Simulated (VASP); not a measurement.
Runs of VASP 6.6.1 on Rh. The structure is that of space group Fm-3m (No. 225), or close to it. The cells are those of the table. 

```csv
fixed moment (μB),cell,pressure (GPa),moment (μB)
0.5,"a = 2.757 Å, angles 60.0°, 1 atom",-24.6,0.50
0.375,"a = 2.805 Å, angles 60.0°, 1 atom",-32.9,0.38
0.375,"a = 2.707 Å, angles 60.0°, 1 atom",-14.1,0.38
0.875,"a = 2.707 Å, angles 60.0°, 1 atom",(a),0.88
0.75,"a = 2.757 Å, angles 60.0°, 1 atom",(b),0.75
```

Alike in all rows: task single point; level LDA; potentials or basis VASP PAW LDA potentials, release 64 (Rh_pv); spin collinear, ferromagnetic start; k mesh 22 × 22 × 22; cutoff (eV) 520; smearing gaussian 0.15 eV.

Question: Estimate the missing entries.

Answer: (a) -9.7; (b) -22.7.

Caveats: the cell stands under tension; the total moment is fixed, so each spin has its own Fermi level and the state may be an excited one.

Timing: 5 timed runs behind this (LDA single point) needed 44 s to 1.8 min of wall time each (median 50 s), on one MPI rank of Intel Xeon 6975P-C (Granite Rapids) or Intel Xeon Platinum 8259CL (Skylake/Cascade Lake). The hosts were shared with other jobs, which can slow a run.
